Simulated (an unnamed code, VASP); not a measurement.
## MgCd2O3: VASP beside the unnamed code

```
Mg Cd O
1.0
     4.81232    0.00000    0.00000
    -2.40616    4.16759    0.00000
     0.00000    0.00000    4.40768
Mg Cd O
1 2 3
Direct
  0.00000 0.00000 0.50000
  0.33333 0.66667 0.00000
  0.66667 0.33333 0.00000
  0.33333 0.66667 0.50000
  0.66667 0.33333 0.50000
  0.00000 0.00000 0.00000
```

Alike in both runs: task relaxation of cell and atoms; functional PBE; k mesh 3 × 3 × 3; occupations gaussian, width 0.15 eV; no spin polarisation.

|  | VASP | unnamed code |
| --- | --- | --- |
| version | VASP 6.6.1 | unnamed code |
| potentials or method | VASP PAW PBE potentials, release 64 (Mg, Cd, O) | scalar-relativistic, plane waves, PAW |
| plane-wave cutoff (eV) | 600 | 420 |
| valence electrons in the cell | 44 | 68 |

The unnamed code gave:

* gap on the k mesh at the Fermi level, each at its own relaxed structure (eV): none
* relaxed volume (Å³/atom): 14.18
* relaxed length of the cell vector where the two differ most in proportion (Å): 4.030

Question: Which values does VASP return?

Answer: gap on the k mesh at the Fermi level, each at its own relaxed structure (eV): none; relaxed volume (Å³/atom): 14.24; relaxed length of the cell vector where the two differ most in proportion (Å): 4.051.

A gap of «none» marks a metal or a gap that the smearing closes. VASP's potentials hold 44 valence electrons a cell and the unnamed code's 68, so a difference there can come from the potentials and not from the codes.

The k mesh is coarse, so the values compare programs but aren't converged.

Run times:

|  | VASP | unnamed code |
| --- | --- | --- |
| wall time | not given | 20 s |
| run on | 1 core | 1 thread |
| processor | Intel Xeon 8481C | Intel Xeon at 2.5 GHz (Skylake/Cascade Lake) |
| launch command | `mpirun -np 1 vasp_std > vasp.out` | `dft run input.yaml --threads 1 --pin off --max-ram 2560MiB --backend cpu --events-out ev --progress --plain --runs-dir out` |

Each time is that of a single run on a shared host, so it is rough. The unnamed code's time covers its whole relaxation, of 6 steps. The unnamed code was a development build. These times show the scale of the cost.
